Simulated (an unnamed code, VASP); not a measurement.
# Si: VASP beside the unnamed code

INCAR

```
SYSTEM = Si
PREC = Accurate
ENCUT = 520
EDIFF = 1E-6
ISMEAR = 0
SIGMA = 0.05
LREAL = .False.
LASPH = .True.
NELM = 150
ALGO = Normal
ISIF = 2
LWAVE = .False.
LCHARG = .False.
ISPIN = 2
MAGMOM = 0 0 0 0 2
LORBIT = 11
LDIPOL = .True.
IDIPOL = 3
DIPOL = 0.5 0.5 0.337
GGA = CA
NBANDS = 22
```

The input KPOINTS:

```
regular mesh
0
Gamma
  7 7 1
  0 0 0
```

POSCAR

```
Si
1.0
    3.8195065206      0.0000000000      0.0000000000
    0.0000000000      3.8195065206      0.0000000000
    0.0000000000      0.0000000000     21.0645252450
Si
5
Direct
    0.0000000000      0.5000000000      0.1898927203
    0.0000000000      0.0000000000      0.2540004780
    0.5000000000      0.0000000000      0.3202822601
    0.5000000000      0.5000000000      0.3828486591
    0.5000000000      0.5000000000      0.5380859579
```

Input for the unnamed code:

```yaml
crystal:
  lattice:
    - [3.8195065206, 0.0, 0.0]
    - [0.0, 3.8195065206, 0.0]
    - [0.0, 0.0, 21.064525245]
  atoms:
    - { symbol: Si, position: [0.0, 0.5, 0.1898927203] }
    - { symbol: Si, position: [0.0, 0.0, 0.254000478] }
    - { symbol: Si, position: [0.5, 0.0, 0.3202822601] }
    - { symbol: Si, position: [0.5, 0.5, 0.3828486591] }
    - { symbol: Si, position: [0.5, 0.5, 0.5380859579], spin: 2.0 }
basis:
  ecutwfc: 420
kpoints:
  mp_grid: { grid: [7, 7, 1] }
hamiltonian:
  xc: lda
  pseudopotentials: { kind: paw, paw: { folder: soft_1 } }
scf:
  occupations: { method: gaussian, width: 0.05 }
output:
  forces: true
  eigenvalues: true
  populations: true
magnetization:
  spin_polarized: true
efield:
  axis: 3
  dipole_correction: true
  ramp_width: 0.04
```

Alike in both runs: task single point; functional LDA; k mesh 7 × 7 × 1; occupations gaussian, width 0.05 eV; collinear spin.

|  | VASP | unnamed code |
| --- | --- | --- |
| version | VASP 6.6.1 | unnamed code |
| potentials or method | VASP PAW LDA potentials, release 64 (Si) | scalar-relativistic, plane waves, PAW |
| plane-wave cutoff (eV) | 520 | 420 |
| valence electrons in the cell | 20 | 20 |

```tsv
	VASP	unnamed code	unnamed code less VASP
gap on the k mesh at the Fermi level (eV)	none	none	-
rms of the force components (eV/Å)	0.482	0.480	-0.0018
net moment per atom (μB)	0.05	0.06	+0.008
size of the moment on the site where the two differ most (μB)	0.06	0.15	+0.087
```

The unnamed code warns that its potentials were made for another functional, while VASP's fit it. LDA's correlation is that of Perdew and Zunger in VASP and of Perdew and Wang (1992) in the unnamed code. Site moments also hang on the region over which each program counts them. Atom by atom the forces differ by 0.002 eV/Å (rms over components). A gap of «none» marks a metal or a gap that the smearing closes.

Run times:

|  | VASP | unnamed code |
| --- | --- | --- |
| wall time | not given | 32 s |
| run on | 1 core | 1 thread |
| processor | AMD EPYC 7R13 | Arm Neoverse V1 |
| launch command | `mpirun -np 1 vasp_std > vasp.out` | `dft run input.yaml --threads 1 --pin off --max-ram 3072MiB --backend cpu --events-out ev --progress --plain --runs-dir out` |

Each time is that of a single run on a shared host, so it is rough. A run may also have computed things that aren't shown. The unnamed code was a development build.
